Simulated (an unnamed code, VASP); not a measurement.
## Ge in VASP and in the unnamed code

```xyz
2
Lattice="0.0000 2.8995 2.7581 2.8995 0.0000 2.7581 2.8995 2.8995 0.0000" Properties=species:S:1:pos:R:3 pbc="T T T"
Ge    2.8995    2.8995    2.7581
Ge    4.3492    4.3492    4.1371
```

Change from the starting cell: strain +0.025 along x and y, -0.025 along z, atoms carried along.

Alike in both runs: task single point; functional r2SCAN; k mesh 10 × 10 × 10; occupations gaussian, width 0.05 eV; no spin polarisation.

|  | VASP | unnamed code |
| --- | --- | --- |
| version | VASP 6.6.1 | unnamed code |
| potentials or method | VASP PAW PBE potentials, release 64 (Ge_d) | scalar-relativistic, plane waves, PAW |
| plane-wave cutoff (eV) | 520 | 500 |
| valence electrons in the cell | 28 | 28 |

VASP gave:

* gap on the k mesh at the Fermi level (eV): 0.10
* least direct gap on the mesh (eV): 0.10
* pressure (GPa): -0.9
* traceless stress, the component that is largest in VASP (GPa): 2.44

Problem. Which values does the unnamed code return?

Solution. gap on the k mesh at the Fermi level (eV): 0.07; least direct gap on the mesh (eV): 0.07; pressure (GPa): -1.0; traceless stress, the component that is largest in VASP (GPa): 2.46.

VASP's potentials were made for PBE, not for r2SCAN. With one functional, cell and mesh, what is left measures potentials, basis and numerics.

Cost of the runs:

- unnamed code: 4.2 s of wall time on 1 thread of an Intel Xeon 6975P-C (Granite Rapids), started by `dft run input.yaml --threads 1 --pin off --max-ram 2560MiB --backend cpu --events-out ev --progress --plain --runs-dir out`.

Each time is that of a single run on a host shared with other jobs, which can slow it. A time includes anything else that the run computed. The unnamed code was a development build. These times show the scale of the cost.
